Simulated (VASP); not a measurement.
Write the native input for VASP 6.6.1 that does the following.

- Task: single point
- Functional: revPBE
- Potentials or basis: VASP PAW PBE potentials, release 64 (Co_sv)
- Cutoff: 690 eV
- k mesh: 12 × 12 × 7
- Occupations: fermi-dirac, width 0.05 eV
- Spin: collinear spin, ferromagnetic start
- Starting moments: [2.0, 2.0] μB
- Dipole correction: no
- Further INCAR settings: ALGO = Normal; EDIFF = 1e-06; NBANDS = 28

The structure of Co lies in POSCAR:

```
Co
1.0
    2.4719999032      0.0000000000      0.0000000000
   -1.2359999516      2.1408147143      0.0000000000
    0.0000000000      0.0000000000      4.0211440800
Co
2
Direct
    0.6666666667      0.3333333333      0.7500000000
    0.3333333333      0.6666666667      0.2500000000
```

These files were run (other wordings do the same):

INCAR

```
  ALGO = Normal
  EDIFF = 1E-6
  ENCUT = 690
  GGA = RE
  GGA_COMPAT = False
  ISIF = 2
  ISMEAR = -1
  ISPIN = 2
  LASPH = True
  LCHARG = False
  LMAXMIX = 4
  LORBIT = 11
  LREAL = False
  LWAVE = False
  MAGMOM = 2 2
  NBANDS = 28
  NELM = 200
  PREC = Accurate
  SIGMA = 0.05
```

KPOINTS

```
k-points
0
Gamma
  12 12 7
```

Potentials or basis: VASP PAW PBE potentials, release 64 (Co_sv).

Run with:

```sh
$ cat potpaw_PBE.64/Co_sv/POTCAR > POTCAR
$ mpirun -np 1 vasp_std > vasp.out
```

It gave:

The pressure is 7.3 GPa. The net moment is 3.23 μB per cell, the site moments are Co +1.69 μB and the valence electrons inside the program's atomic spheres are Co 15.07.

Caveat: the cell stands under pressure; the PAW data sets were made with another functional, which shifts forces and pressure a little.

Wall time 100 s on 1 thread of Intel(R) Xeon(R) Platinum 8259CL CPU @ 2.50GHz (Skylake/Cascade Lake), on a shared host, peak memory 0.22 GiB.
